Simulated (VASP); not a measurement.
# Y (Fd-3m) in VASP: further runs

The runs below take Y through single point, with revPBE.

Program: VASP 6.6.1. These are calculated values, not measurements. Logs are shortened: lines on timing, memory, paths and dates and some standing lists are left out, and cuts for length are marked.

### Step 1. The cell of the first run

The structure is cubic, space group Fd-3m (No. 227). The conventional cell has a = 7.440 Å, b = 7.440 Å, c = 7.440 Å, α = 90.00°, β = 90.00°, γ = 90.00°. Y (site symmetry -43m) has 4 Y at 3.22 Å within 4.2 Å.

This isn't the form of Y at room conditions, which is hcp.

### Step 2. Single point, revPBE (51.48 Å³/atom)

Contents of INCAR:

```
SYSTEM = Y
PREC = Accurate ; ENCUT = 500
EDIFF = 1E-6 ; ISMEAR = -1
SIGMA = 0.1 ; LREAL = .False.
LASPH = .True. ; NELM = 120
ALGO = Normal ; ISIF = 2
LWAVE = .False. ; LCHARG = .False.
GGA = RE ; NBANDS = 18
GGA_COMPAT = .False.
```

Contents of KPOINTS:

```
regular mesh
0
Gamma
  9 9 9
  0 0 0
```

Contents of POSCAR:

```
Y
1.0
    0.0000000000      3.7201389993      3.7201389993
    3.7201389993      0.0000000000      3.7201389993
    3.7201389993      3.7201389993      0.0000000000
Y
2
Direct
    0.1250000000      0.1250000000      0.1250000000
    0.8750000000      0.8750000000      0.8750000000
```

Potentials or basis: VASP PAW PBE potentials, release 64 (Y_sv).

On the command line:

```console
cat potpaw_PBE.64/Y_sv/POTCAR > POTCAR
mpirun -np 1 vasp_std > vasp.out
```

OUTCAR:

```text
SYSTEM = Y
   PREC = Accurate
   ENCUT = 500
   EDIFF = 1E-6
   ISMEAR = -1
   LREAL = .False.
   LASPH = .True.
   NELM = 120
   ISIF = 2
   GGA = RE

 ion  position               nearest neighbor table
   1  0.125  0.125  0.125-   2 3.22   2 3.22   2 3.22   2 3.22
   2  0.875  0.875  0.875-   1 3.22   1 3.22   1 3.22   1 3.22

  LATTYP: Found a face centered cubic cell.
 ALAT       =     7.4402779986

  Lattice vectors:

 A1 = (   0.0000000000,   3.7201389993,   3.7201389993)
 A2 = (   3.7201389993,   0.0000000000,   3.7201389993)
 A3 = (   3.7201389993,   3.7201389993,   0.0000000000)

Analysis of symmetry for initial positions (statically):
=====================================================================
 Subroutine PRICEL returns:
 Original cell was already a primitive cell.

 Routine SETGRP: Setting up the symmetry group for a
 face centered cubic supercell.

 Subroutine GETGRP returns: Found 48 space group operations
 (whereof 12 operations were pure point group operations)
 out of a pool of 48 trial point group operations.

The static configuration has the point symmetry D_3d.
 The point group associated with its full space group is O_h .

Analysis of symmetry for dynamics (positions and initial velocities):
=====================================================================
 Subroutine PRICEL returns:
 Original cell was already a primitive cell.

 Routine SETGRP: Setting up the symmetry group for a
 face centered cubic supercell.

 Subroutine GETGRP returns: Found 48 space group operations
 (whereof 12 operations were pure point group operations)
 out of a pool of 48 trial point group operations.

The dynamic configuration has the point symmetry D_3d.
 The point group associated with its full space group is O_h .

 Subroutine INISYM returns: Found 48 space group operations
 (whereof 12 operations are pure point group operations),
 and found     1 'primitive' translations

----------------------------------------------------------------------------------------

                                     Primitive cell

  volume of cell :     102.9692

  direct lattice vectors                    reciprocal lattice vectors
     0.000000000  3.720138999  3.720138999    -0.134403580  0.134403580  0.134403580
     3.720138999  0.000000000  3.720138999     0.134403580 -0.134403580  0.134403580
     3.720138999  3.720138999  0.000000000     0.134403580  0.134403580 -0.134403580

  length of vectors
     5.261071027  5.261071027  5.261071027     0.232793829  0.232793829  0.232793829

  position of ions in fractional coordinates (direct lattice)
     0.125000000  0.125000000  0.125000000
     0.875000000  0.875000000  0.875000000

  ion indices of the primitive-cell ions
   primitive index   ion index
                 1           1
                 2           2

----------------------------------------------------------------------------------------

 KPOINTS: regular mesh

Automatic generation of k-mesh.
 Grid dimensions read from file:
 generate k-points for:    9    9    9

 Generating k-lattice:

  Cartesian coordinates                     Fractional coordinates (reciprocal lattice)
    -0.014933731  0.014933731  0.014933731     0.111111111  0.000000000  0.000000000
     0.014933731 -0.014933731  0.014933731     0.000000000  0.111111111  0.000000000
     0.014933731  0.014933731 -0.014933731     0.000000000  0.000000000  0.111111111

  Length of vectors
     0.025865981  0.025865981  0.025865981

  Shift w.r.t. Gamma in fractional coordinates (k-lattice)
     0.000000000  0.000000000  0.000000000

 Subroutine IBZKPT returns following result:
 ===========================================

 Found     35 irreducible k-points:

 Following reciprocal coordinates:
            Coordinates               Weight
  0.000000  0.000000  0.000000      1.000000
  0.111111  0.000000  0.000000      8.000000
  0.222222  0.000000  0.000000      8.000000
  0.333333  0.000000  0.000000      8.000000
  0.444444  0.000000  0.000000      8.000000
  0.111111  0.111111  0.000000      6.000000
[... 16 lines left out ...]
 -0.333333  0.333333  0.000000     12.000000
  0.444444  0.444444  0.000000      6.000000
 [... further k-points ...]
   k-points           NKPTS =     35   k-points in BZ     NKDIM =     35   number of bands    NBANDS=     18
   number of dos      NEDOS =    301   number of ions     NIONS =      2
   total plane-waves  NPLWV =  64000
   dimension x,y,z NGX =    40 NGY =   40 NGZ =   40
   dimension x,y,z NGXF=    80 NGYF=   80 NGZF=   80
   ions per type =               2
   NGX,Y,Z   is equivalent  to a cutoff of  12.64, 12.64, 12.64 a.u.
   NGXF,Y,Z  is equivalent  to a cutoff of  25.28, 25.28, 25.28 a.u.
 SYSTEM =  Y
   PREC   = accura    normal or accurate (medium, high low for compatibility)
   ISTART =      0    job   : 0-new  1-cont  2-samecut
   ICHARG =      2    charge: 1-file 2-atom 10-const
   ISPIN  =      1    spin polarized calculation?
   LNONCOLLINEAR =      F non collinear calculations
   LSORBIT =      F    spin-orbit coupling
   LASPH  =      T    aspherical Exc in radial PAW
   ENCUT  =  500.0 eV  36.75 Ry    6.06 a.u.   9.59  9.59  9.59*2*pi/ulx,y,z
   NELM   =    120;   NELMIN=  2; NELMDL= -5     # of ELM steps
   EDIFF  = 0.1E-05   stopping-criterion for ELM
   LREAL  =      F    real-space projection
   EDIFFG = 0.1E-04   stopping-criterion for IOM
   NSW    =      0    number of steps for IOM
   IBRION =     -1    ionic relax: 0-MD 1-quasi-New 2-CG
   NFREE  =      0    steps in history (QN), initial steepest desc. (CG)
   ISIF   =      2    stress and relaxation
   ISYM   =      2    0-nonsym 1-usesym 2-fastsym
   POTIM  = 0.5000    time-step for ionic-motion
   TEBEG  =    0.0;   TEEND  =   0.0 temperature during run
   PSTRESS=    0.0 pullay stress
   NELECT =      22.0000    total number of electrons
   NUPDOWN=      -1.0000    fix difference up-down
   EMIN   =  10.00;   EMAX   =-10.00  energy-range for DOS
   EFERMI =   0.00;   METHOD = LEGACY
   ISMEAR =    -1;   SIGMA  =   0.10  broadening in eV -4-tet -1-fermi 0-gaus
   EFERMI_NEDOS =   21; number of points for ismear=-14 and -15
   IALGO  =     38    algorithm
   IMIX   =      4    mixing-type and parameters
     AMIX     =   0.40;   BMIX     =  1.00
     AMIX_MAG =   1.60;   BMIX_MAG =  1.00
  volume/ion in A,a.u.               =      51.48       347.44
  Fermi-wavevector in a.u.,A,eV,Ry     =   0.978693  1.849462 13.032209  0.957840
  Thomas-Fermi vector in A             =   2.109489
   LORBIT       =      0    0 simple, 1 ext, 2 COOP (PROOUT), +10 PAW based schemes
   GGA     = RE    functional components
   LHFCALC =     F    Hartree Fock is set to
   AEXX    =    0.0000 exact exchange contribution
   IVDW    =     0    specifies the selected vdW correction
   LEPSILON=     F    determine dielectric tensor
   LRPA    =     F    only Hartree local field effects (RPA)
 non-spin polarized calculation
  energy-cutoff  :      500.00
  volume of cell :      102.97
 maximum number of plane-waves:      2685
   NGX = 19   NGY = 19   NGZ = 19

 number of electron      21.9999999 magnetization

 Free energy of the ion-electron system (eV)
  ---------------------------------------------------
  ext. energy  EPLUGINS =         0.00000000
  ---------------------------------------------------
  free energy    TOTEN  =        -8.46690434 eV

  energy without entropy =       -8.27225688  energy(sigma->0) =       -8.36958061

 E-fermi :   0.8325     XC(G=0):  -7.5699

 val. band max:        0.8191891668   @ k =   0.4444   0.2222   0.1111
 cond. band min:       0.8380131042   @ k =  -0.4444   0.1111   0.0000
 fundamental gap:      0.0188239374
 Fermi energy:         0.8324623068

 k-point     1 :       0.0000    0.0000    0.0000
  band No.  band energies     occupation
      1     -42.6999      2.00000
      2     -42.5511      2.00000
      3     -22.8070      2.00000
      4     -22.8070      2.00000
      5     -22.8070      2.00000
      6     -22.4255      2.00000
[... 10 lines left out ...]
     17       2.5538      0.00000
     18       5.0556      0.00000

 k-point     2 :       0.1111    0.0000    0.0000
  band No.  band energies     occupation
      1     -42.6966      2.00000
      2     -42.5545      2.00000
      3     -22.8122      2.00000
      4     -22.8122      2.00000
      5     -22.8059      2.00000
      6     -22.4274      2.00000
[... 10 lines left out ...]
     17       2.5437      0.00000
     18       5.0261      0.00000

 k-point     3 :       0.2222    0.0000    0.0000
  band No.  band energies     occupation
      1     -42.6874      2.00000
      2     -42.5638      2.00000
      3     -22.8248      2.00000
      4     -22.8248      2.00000
      5     -22.8032      2.00000
      6     -22.4323      2.00000
[... 10 lines left out ...]
     17       2.5957      0.00000
     18       4.9208      0.00000

 k-point     4 :       0.3333    0.0000    0.0000
  band No.  band energies     occupation
      1     -42.6749      2.00000
      2     -42.5765      2.00000
      3     -22.8382      2.00000
      4     -22.8382      2.00000
      5     -22.8003      2.00000
      6     -22.4375      2.00000
[... 375 lines left out ...]
      4     -22.8773      2.00000
      5     -22.6719      2.00000
      6     -22.5685      2.00000
[... 10 lines left out ...]
     17       2.9435      0.00000
     18       4.2836      0.00000

 k-point    23 :      -0.3333    0.3333    0.0000
  band No.  band energies     occupation
      1     -42.6444      2.00000
      2     -42.6072      2.00000
      3     -22.8958      2.00000
      4     -22.8681      2.00000
      5     -22.6932      2.00000
      6     -22.5458      2.00000
[... 10 lines left out ...]
     17       3.0509      0.00000
     18       3.8059      0.00000

 k-point    24 :       0.4444    0.4444    0.0000
  band No.  band energies     occupation
      1     -42.6387      2.00000
      2     -42.6129      2.00000
      3     -22.8864      2.00000
      4     -22.8864      2.00000
      5     -22.6544      2.00000
      6     -22.5886      2.00000
[... 10 lines left out ...]
     17       3.3125      0.00000
     18       3.3125      0.00000

 [... further k-points ...]

------------------------ aborting loop because EDIFF is reached ----------------------------------------

  FORCE on cell =-STRESS in cart. coord.  units (eV):
  Direction    XX          YY          ZZ          XY          YZ          ZX
  --------------------------------------------------------------------------------------
  -------------------------------------------------------------------------------------
  Total       -0.0700560     -0.0700560     -0.0700560     -0.0000000     -0.0000000      0.0000000
  in kB       -1.0900549     -1.0900549     -1.0900549     -0.0000000     -0.0000000      0.0000000
  external PRESSURE =      -1.0900549 kB  Pullay stress =       0.0000000 kB

 VOLUME and BASIS-vectors are now :
 -----------------------------------------------------------------------------
  energy-cutoff  :      500.00
  volume of cell :      102.97
      direct lattice vectors                 reciprocal lattice vectors
     0.000000000  3.720138999  3.720138999    -0.134403580  0.134403580  0.134403580
     3.720138999  0.000000000  3.720138999     0.134403580 -0.134403580  0.134403580
     3.720138999  3.720138999  0.000000000     0.134403580  0.134403580 -0.134403580

 POSITION                                       TOTAL-FORCE (eV/Angst)
 -----------------------------------------------------------------------------------
      0.93003      0.93003      0.93003        -0.000000     -0.000000     -0.000000
      6.51024      6.51024      6.51024         0.000000      0.000000      0.000000
 -----------------------------------------------------------------------------------
    total drift:                                0.000000      0.000000     -0.000000

  FREE ENERGIE OF THE ION-ELECTRON SYSTEM (eV)
  ---------------------------------------------------
  free  energy   TOTEN  =        -8.4669043376 eV

  energy  without entropy=       -8.2722568783  energy(sigma->0) =       -8.36958061
```

Run time: 33 s. Hardware: 1 thread of Intel Xeon 8481C, shared host; peak memory 0.27 GiB.

Results:

* Free energy: -8.4669 eV
* Pressure: -0.1 GPa
* Band gap on the k mesh: zero (bands 11 and 12 overlap by 0.91 eV)

Levels at points of the mesh, in eV from the Fermi level:
```tsv
k point	band 7	band 8	band 9	band 10	band 11	band 12	band 13	band 14	band 15	band 16
(0.00, 0.00, 0.00)	-23.26	-23.26	-3.48	0.11	0.11	0.34	0.34	0.34	1.72	1.72
```

Caveat: the PAW data sets were made with another functional, which shifts forces and pressure a little.

### Step 3. Single point, revPBE (43.56 Å³/atom)

This run uses another cell than the first one, of 43.56 Å³/atom.

Contents of INCAR:

```
SYSTEM = Y
ALGO     = Normal         ! electronic algorithm
EDIFF    = 1E-6           ! SCF threshold, eV
ENCUT    = 500            ! plane-wave cutoff, eV
GGA      = RE             ! functional
GGA_COMPAT= .FALSE.      
ISIF     = 2              ! what is computed and relaxed
ISMEAR   = -1             ! smearing method
LASPH    = .TRUE.         ! aspherical terms in the spheres
LCHARG   = .FALSE.        ! write CHGCAR
LREAL    = .FALSE.        ! projectors in reciprocal space
LWAVE    = .FALSE.        ! write WAVECAR
NBANDS   = 18             ! bands
NELM     = 120            ! most SCF steps
PREC     = Accurate       ! precision mode
SIGMA    = 0.1            ! smearing width, eV
```

Contents of KPOINTS:

```
k-points
0
G
  9 9 9
  0 0 0
```

Contents of POSCAR:

```
Y
1.0
    0.0000000000      3.5186462871      3.5186462871
    3.5186462871      0.0000000000      3.5186462871
    3.5186462871      3.5186462871      0.0000000000
Y
2
Direct
    0.1250000000      0.1250000000      0.1250000000
    0.8750000000      0.8750000000      0.8750000000
```

Potentials or basis: VASP PAW PBE potentials, release 64 (Y_sv).

On the command line:

```console
cat potpaw_PBE.64/Y_sv/POTCAR > POTCAR
mpirun -np 1 vasp_std > vasp.out
```

Wall time 58 s (1 thread of Intel Xeon (Emerald Rapids), shared host); peak memory 0.23 GiB.

It converged, with:

```
Free energy            : -8.4404 eV
Pressure               : 0.9 GPa
Band gap on the k mesh : zero (bands 11 and 12 overlap by 0.58 eV)
```

Levels at points of the mesh, in eV from the Fermi level:
```
           k point  band 8  band 9  band 10  band 11  band 12  band 13  band 14  band 15
(0.00, 0.00, 0.00)  -22.95   -3.64    -0.04    -0.04     0.46     0.46     0.46     2.00
```

Caveat: the PAW data sets were made with another functional, which shifts forces and pressure a little.

### Step 4. Single point, revPBE (45.54 Å³/atom)

This run uses another cell than the first one, of 45.54 Å³/atom.

Contents of INCAR:

```
SYSTEM = Y
PREC     = Accurate       ! precision mode
ENCUT    = 500            ! plane-wave cutoff, eV
EDIFF    = 1E-6           ! SCF threshold, eV
ISMEAR   = -1             ! smearing method
SIGMA    = 0.1            ! smearing width, eV
LREAL    = .FALSE.        ! projectors in reciprocal space
LASPH    = .TRUE.         ! aspherical terms in the spheres
NELM     = 120            ! most SCF steps
ALGO     = Normal         ! electronic algorithm
ISIF     = 2              ! what is computed and relaxed
LWAVE    = .FALSE.        ! write WAVECAR
LCHARG   = .FALSE.        ! write CHGCAR
GGA      = RE             ! functional
NBANDS   = 18             ! bands
GGA_COMPAT= .FALSE.
```

Contents of KPOINTS:

```
regular mesh
0
G
  9 9 9
  0 0 0
```

Contents of POSCAR:

```
Y
1.0
    0.0000000000      3.5711711396      3.5711711396
    3.5711711396      0.0000000000      3.5711711396
    3.5711711396      3.5711711396      0.0000000000
Y
2
Direct
    0.1250000000      0.1250000000      0.1250000000
    0.8750000000      0.8750000000      0.8750000000
```

Potentials or basis: VASP PAW PBE potentials, release 64 (Y_sv).

On the command line:

```console
cat potpaw_PBE.64/Y_sv/POTCAR > POTCAR
mpirun -np 1 vasp_std > vasp.out
```

OUTCAR:

```text
SYSTEM = Y
   PREC = Accurate
   ENCUT = 500
   EDIFF = 1E-6
   ISMEAR = -1
   LREAL = .FALSE.
   LASPH = .TRUE.
   NELM = 120
   ISIF = 2
   GGA = RE

 ion  position               nearest neighbor table
   1  0.125  0.125  0.125-   2 3.09   2 3.09   2 3.09   2 3.09
   2  0.875  0.875  0.875-   1 3.09   1 3.09   1 3.09   1 3.09

  LATTYP: Found a face centered cubic cell.
 ALAT       =     7.1423422792

  Lattice vectors:

 A1 = (   0.0000000000,   3.5711711396,   3.5711711396)
[... 691 lines left out ...]

------------------------ aborting loop because EDIFF is reached ----------------------------------------

  FORCE on cell =-STRESS in cart. coord.  units (eV):
  Direction    XX          YY          ZZ          XY          YZ          ZX
  --------------------------------------------------------------------------------------
  -------------------------------------------------------------------------------------
  Total        0.2608400      0.2608400      0.2608400      0.0000000     -0.0000000      0.0000000
  in kB        4.5879936      4.5879936      4.5879936      0.0000000     -0.0000000      0.0000000
  external PRESSURE =       4.5879936 kB  Pullay stress =       0.0000000 kB

 VOLUME and BASIS-vectors are now :
 -----------------------------------------------------------------------------
  energy-cutoff  :      500.00
  volume of cell :       91.09
      direct lattice vectors                 reciprocal lattice vectors
     0.000000000  3.571171140  3.571171140    -0.140010092  0.140010092  0.140010092
     3.571171140  0.000000000  3.571171140     0.140010092 -0.140010092  0.140010092
     3.571171140  3.571171140  0.000000000     0.140010092  0.140010092 -0.140010092

 POSITION                                       TOTAL-FORCE (eV/Angst)
 -----------------------------------------------------------------------------------
      0.89279      0.89279      0.89279        -0.000000      0.000000     -0.000000
      6.24955      6.24955      6.24955         0.000000     -0.000000      0.000000
 -----------------------------------------------------------------------------------
    total drift:                                0.000000      0.000000     -0.000000

  FREE ENERGIE OF THE ION-ELECTRON SYSTEM (eV)
  ---------------------------------------------------
  free  energy   TOTEN  =        -8.4563232216 eV

  energy  without entropy=       -8.3014243833  energy(sigma->0) =       -8.37887380
```

OSZICAR:

```text
N       E                     dE             d eps       ncg     rms          rms(c)
DAV:   1     0.919034860257E+02    0.91903E+02   -0.10846E+04  1260   0.107E+03
DAV:   2     0.279492898244E-02   -0.91901E+02   -0.90309E+02  1542   0.248E+02
DAV:   3    -0.851812930844E+01   -0.85209E+01   -0.81481E+01  2328   0.421E+01
DAV:   4    -0.879527052888E+01   -0.27714E+00   -0.27606E+00  1594   0.833E+00
DAV:   5    -0.880438468699E+01   -0.91142E-02   -0.91031E-02  1778   0.120E+00    0.165E+01
DAV:   6    -0.845919101677E+01    0.34519E+00   -0.75464E-01  1328   0.374E+00    0.982E+00
DAV:   7    -0.846141826863E+01   -0.22273E-02   -0.79368E-01  1886   0.355E+00    0.165E+00
DAV:   8    -0.845754296668E+01    0.38753E-02   -0.15138E-01  1414   0.190E+00    0.495E-01
DAV:   9    -0.845669467959E+01    0.84829E-03   -0.14025E-02  1380   0.564E-01    0.233E-01
DAV:  10    -0.845631122080E+01    0.38346E-03   -0.21574E-03  1760   0.282E-01    0.414E-02
DAV:  11    -0.845631977196E+01   -0.85512E-05   -0.12041E-04  1888   0.559E-02    0.335E-02
DAV:  12    -0.845632743921E+01   -0.76672E-05   -0.18267E-05  1482   0.323E-02    0.558E-02
DAV:  13    -0.845632267962E+01    0.47596E-05   -0.15264E-05  1520   0.262E-02    0.318E-03
DAV:  14    -0.845632322158E+01   -0.54196E-06   -0.11559E-06   930   0.515E-03
   1 F= -.84563232E+01 E0= -.83788738E+01  d E =-.154899E+00
```

It took 2.5 min on 1 thread of Intel Xeon 8481C, shared host; peak memory 0.27 GiB.

Results:

| Property | Result |
| --- | --- |
| Free energy | -8.4563 eV |
| Pressure | 0.5 GPa |
| Band gap on the k mesh | zero (bands 11 and 12 overlap by 0.61 eV) |

Caveat: the PAW data sets were made with another functional, which shifts forces and pressure a little.

### Step 5. The runs side by side

| cell | gap on the mesh (eV) | pressure (GPa) |
| --- | --- | --- |
| a = 5.261 Å, angles 60.0°, 2 atoms | none | -0.1 |
| a = 4.976 Å, angles 60.0°, 2 atoms | none | 0.9 |
| a = 5.050 Å, angles 60.0°, 2 atoms | none | 0.5 |

Alike in all rows: task single point; level revPBE; potentials or basis VASP PAW PBE potentials, release 64 (Y_sv); no spin polarisation; k mesh 9 × 9 × 9; cutoff (eV) 500; smearing fermi-dirac 0.1 eV.

Caveats: the PAW data sets were made with another functional, which shifts forces and pressure a little.

Absolute energies hang on the potentials; compare differences alone.

The gap in the log of VASP goes by the Fermi energy; the results here count the filled bands.